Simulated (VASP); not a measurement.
A run of VASP 6.6.1 is set up as follows.

Contents of INCAR:

```
SYSTEM = TaF4
PREC = Accurate
ENCUT = 520
EDIFF = 1E-7
ISMEAR = 0
SIGMA = 0.2
LREAL = .False.
LASPH = .True.
NELM = 150
ALGO = Normal
ISIF = 2
LWAVE = .False.
LCHARG = .False.
ISPIN = 2
MAGMOM = 0.55 0.55 0 0 0 0 0 0 0 0
LORBIT = 11
LMAXMIX = 4
GGA = PE
NBANDS = 54
```

KPOINTS

```
Automatic mesh
0
Gamma
  6 6 2
  0 0 0
```

Contents of POSCAR:

```
TaF4
1.0
    3.5541739126      0.0000000000      0.0000000000
    0.0000000000      3.5541739126      0.0000000000
    0.0000000000      0.0000000000     12.3551183093
Ta F
2 8
Direct
    0.0000000000      0.0000000000      0.5000000000
    0.0000000000      0.0000000000      1.0000000000
    0.5000000000      0.0000000000      0.0917629077
    0.5000000000      0.0000000000      0.5917629077
    0.0000000000      0.5000000000      0.4082370923
    0.0000000000      0.5000000000      0.9082370923
    0.5000000000      0.0000000000      0.4082370923
    0.5000000000      0.0000000000      0.9082370923
    0.0000000000      0.5000000000      0.0917629077
    0.0000000000      0.5000000000      0.5917629077
```

Potentials or basis: VASP PAW PBE potentials, release 64 (Ta_pv, F).

Launch:

```sh
$ cat potpaw_PBE.64/Ta_pv/POTCAR potpaw_PBE.64/F/POTCAR > POTCAR
$ mpirun -np 1 vasp_std > vasp.out
```

Q: What does it give for the largest force?

A: 0.052 eV/Å.

Q: Estimate the site moments.

A: Ta +0.84; F -0.00 μB.

Q: Estimate the pressure.

A: 0.2 GPa.

Q: Predict the net moment.

A: 2.00 μB per cell.

Stress tensor (GPa, compression positive):
```
0.26 0.00 0.00
0.00 0.26 0.00
0.00 0.00 0.07
```

Cost: the PBE single point behind this (10 atoms in its input) took 14 min of wall time on one MPI rank of Intel Xeon (Emerald Rapids). The host was shared with other jobs.
